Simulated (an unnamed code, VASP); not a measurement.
## One calculation of MgSe, two programs

The input INCAR:

```
SYSTEM = MgSe
ALGO = Normal ; EDIFF = 1E-6
ENCUT = 600 ; GGA = PE
GGA_COMPAT = .FALSE. ; ISIF = 2
ISMEAR = -1 ; LASPH = .TRUE.
LCHARG = .TRUE. ; LELF = .TRUE.
LREAL = .FALSE. ; LVHAR = .TRUE.
LWAVE = .FALSE. ; NBANDS = 16
NELM = 120 ; PREC = Accurate
SIGMA = 0.03
```

Contents of KPOINTS:

```
k-points
0
G
  4 4 2
  0 0 0
```

POSCAR

```
MgSe
1.0
    4.2214672133      0.0000000000      0.0000000000
   -2.1107336067      3.6558978480      0.0000000000
    0.0000000000      0.0000000000      6.8167178300
Se Mg
2 2
Direct
    0.3333333333      0.6666666667      0.3766877600
    0.6666666667      0.3333333333      0.8766877600
    0.3333333333      0.6666666667      0.9983122400
    0.6666666667      0.3333333333      0.4983122400
```

File input.yaml:

```yaml
crystal:
  lattice:
    - [4.2214672133, 0.0, 0.0]
    - [-2.1107336067, 3.655897848, 0.0]
    - [0.0, 0.0, 6.81671783]
  atoms:
    - { symbol: Se, position: [0.3333333333, 0.6666666667, 0.37668776] }
    - { symbol: Se, position: [0.6666666667, 0.3333333333, 0.87668776] }
    - { symbol: Mg, position: [0.3333333333, 0.6666666667, 0.99831224] }
    - { symbol: Mg, position: [0.6666666667, 0.3333333333, 0.49831224] }
kpoints:
  mp_grid: { grid: [4, 4, 2] }
scf:
  occupations: { method: fermi_dirac, width: 0.03 }
hamiltonian:
  xc: pbe
  pseudopotentials: { kind: all_electron, lapw: { basis_error: 0.002 } }
output:
  forces: true
  stress: true
  eigenvalues: true
```

Alike in both runs: task single point; functional PBE; k mesh 4 × 4 × 2; occupations fermi-dirac, width 0.03 eV; no spin polarisation.

|  | VASP | unnamed code |
| --- | --- | --- |
| version | VASP 6.6.1 | unnamed code |
| potentials or method | VASP PAW PBE potentials, release 64 (Se, Mg), cutoff 600 eV | all-electron LAPW, scalar-relativistic |

```tsv
	VASP	unnamed code	unnamed code less VASP
gap on the k mesh at the Fermi level (eV)	2.66	2.66	+0.003
least direct gap on the mesh (eV)	2.66	2.66	+0.003
pressure (GPa)	1.1	1.2	+0.05
traceless stress, the component that is largest in VASP (GPa)	-0.13	-0.13	-0.004
rms of the force components (eV/Å)	0.006	0.007	+0.0003
```

Atom by atom the forces differ by 0.000 eV/Å (rms over components). The unnamed code ran all-electron here, and VASP with PAW potentials.

The k mesh is coarse, so the values compare programs but aren't converged.

Time and hardware:

|  | VASP | unnamed code |
| --- | --- | --- |
| wall time | not given | 3.6 s |
| run on | 1 core | 2 threads |
| processor | AMD EPYC 7R43 (Zen 3) | Intel Xeon Platinum 8488C (Sapphire Rapids) |
| launch command | `mpirun -np 1 vasp_std > vasp.out` | `dft run input.yaml --threads 2 --pin off --max-ram 6144MiB --backend cpu --events-out ev --progress --plain --runs-dir out` |

Each run was timed once on a host shared with other jobs, which can slow it. A run may also have computed things that aren't shown. The unnamed code was a development build. These times show the scale of the cost.
